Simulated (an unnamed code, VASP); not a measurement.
# One calculation of HC18O, two programs

```
C O H
1.0
     7.39800    0.00000    0.00000
    -3.69900    6.40686    0.00000
     0.00000    0.00000   13.00000
C O H
18 1 1
Direct
  0.98663 0.99249 0.06912
  0.20878 0.10359 0.06879
  0.98766 0.32418 0.07751
  0.20790 0.43630 0.07209
  0.98772 0.66187 0.07750
  0.20793 0.77004 0.07205
  0.31974 0.99264 0.06900
  0.54238 0.10438 0.07231
  0.31973 0.32548 0.06901
  0.54239 0.43637 0.07234
  0.32051 0.65947 0.07337
  0.54214 0.77024 0.07326
  0.65285 0.99177 0.07364
  0.87571 0.10407 0.07235
  0.64994 0.32414 0.07760
  0.87517 0.43680 0.10809
  0.65290 0.65947 0.07364
  0.87576 0.77004 0.07233
  0.86324 0.43117 0.22033
  0.00548 0.49532 0.24721
```

Alike in both runs: functional LDA; k mesh 2 × 2 × 1; occupations fermi-dirac, width 0.02 eV; collinear spin.

The unnamed code relaxed the structure, and its values are those at the end. VASP's run is a single point on that final structure, the one shown.

```csv
,VASP,unnamed code
version,VASP 6.6.1,unnamed code
potentials or method,"VASP PAW LDA potentials, release 64 (C, O, H)","scalar-relativistic, plane waves, PAW"
plane-wave cutoff (eV),520,420
valence electrons in the cell,79,79
```

```tsv
	VASP	unnamed code	unnamed code less VASP
rms of the force components (eV/Å)	0.037	0.007	-0.0294
net moment per atom (μB)	0.00	0.00	0.000
```

LDA's correlation is that of Perdew and Zunger in VASP and of Perdew and Wang (1992) in the unnamed code. The unnamed code's warnings: filled band counts differ across k points, seeded moment not kept, xc potential rough in thin density.

The k mesh is coarse, so the values compare programs but aren't converged.

How long it took:

- unnamed code: 54 s of wall time on 2 threads of an AMD EPYC 9R45 (Zen 5), started by `dft run input.yaml --threads 2 --pin off --max-ram 5120MiB --backend cpu --events-out ev --progress --plain --runs-dir out`.

Each run was timed once on a host shared with other jobs, which can slow it. The unnamed code's time covers its whole relaxation, of 12 steps. The unnamed code was a development build. These times show the scale of the cost.
